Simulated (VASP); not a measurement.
Input of a VASP 6.6.1 run:

INCAR

```
SYSTEM = Os
  ALGO = Normal
  EDIFF = 1E-6
  ENCUT = 520
  GGA = PS
  ISIF = 2
  ISMEAR = -1
  LASPH = .True.
  LCHARG = .False.
  LREAL = .False.
  LWAVE = .False.
  NBANDS = 15
  NELM = 80
  PREC = Accurate
  SIGMA = 0.1
```

Contents of KPOINTS:

```
k-points
0
Gamma
  22 22 12
  0 0 0
```

POSCAR

```
Os
1.0
    2.6933258832      0.0000000000      0.0000000000
   -1.3466629416      2.3324886355      0.0000000000
    0.0000000000      0.0000000000      4.2464597546
Os
2
Direct
    0.3333333333      0.6666666667      0.2500000000
    0.6666666667      0.3333333333      0.7500000000
```

Potentials or basis: VASP PAW PBE potentials, release 64 (Os).

Launch:

```bash
$ cat potpaw_PBE.64/Os/POTCAR > POTCAR
$ mpirun -np 1 vasp_std > vasp.out
```

Predict the pressure.

20.6 GPa.

Predict the band gap on the k mesh.

zero (bands 8 and 9 overlap by 4.23 eV).

Stress tensor (GPa, compression positive):
```
19.85  0.00  0.00
 0.00 19.85  0.00
 0.00  0.00 22.16
```

Caveat: the cell stands under pressure; the PAW data sets were made with another functional, which shifts forces and pressure a little; spin-orbit coupling is left out, which moves the levels of the heavy elements.

Run time: the PBEsol single point behind this (2 atoms in its input) took 76 s of wall time on one MPI rank of AMD EPYC 7R43 (Zen 3). The host was shared with other jobs, which can slow a run.
